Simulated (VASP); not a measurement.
Write the native input for VASP 6.6.1 that does the following.

```yaml
Task: relaxation of the atoms
Functional: PBE
Dispersion: D3(BJ)
Potentials_or_basis: VASP PAW PBE potentials, release 64 (Hf_pv, Cl)
Cutoff: 520 eV
k_mesh: 1 × 1 × 1
Occupations: gaussian, width 0.005 eV
Spin: no spin polarisation
Dipole_correction: no
Further_INCAR_settings: ALGO = Normal; EDIFF = 1e-06; ISYM = 0; IBRION = 2; EDIFFG = -0.01; NSW = 100
```

The structure of HfCl4 lies in POSCAR:

```
HfCl4
1.0
   14.0000000000      0.0000000000      0.0000000000
    0.0000000000     14.5000000000      0.0000000000
    0.0000000000      0.0000000000     15.0000000000
Hf Cl
1 4
Direct
    0.5006522486      0.4993364090      0.4999566759
    0.5944007832      0.5927311859      0.5880712729
    0.5964134835      0.4068572966      0.4112246415
    0.4036386928      0.5931427034      0.4096385216
    0.4035865165      0.4071174018      0.5903614784
```

The input as run:

INCAR

```
SYSTEM = HfCl4
  PREC = Accurate
  ENCUT = 520
  EDIFF = 1E-6
  ISMEAR = 0
  SIGMA = 0.005
  LREAL = .False.
  LASPH = .True.
  NELM = 80
  ALGO = Normal
  ISIF = 2
  LWAVE = .False.
  LCHARG = .False.
  GGA = PE
  IVDW = 12
  IBRION = 2
  NSW = 100
  EDIFFG = -0.01
  ISYM = 0
```

KPOINTS

```
Automatic mesh
0
Gamma
  1 1 1
  0 0 0
```

Potentials or basis: VASP PAW PBE potentials, release 64 (Hf_pv, Cl).

Run with:

```console
$ cat potpaw_PBE.64/Hf_pv/POTCAR potpaw_PBE.64/Cl/POTCAR > POTCAR
$ mpirun -np 1 vasp_gam > vasp.out
```

Results of the run:

```json
{
 "Energy gained by relaxing": "5.3 meV/atom",
 "Ionic steps": "14",
 "Largest force after relaxing": "0.006 eV/Å",
 "Gap between the frontier levels": "5.36 eV",
 "Dispersion energy per atom": "-0.039 eV"
}
```

Caveat: spin-orbit coupling is left out, which moves the levels of the heavy elements.

Wall time 47 min on 1 thread of Intel Xeon 8259CL (shared host), peak memory 1.8 GiB.
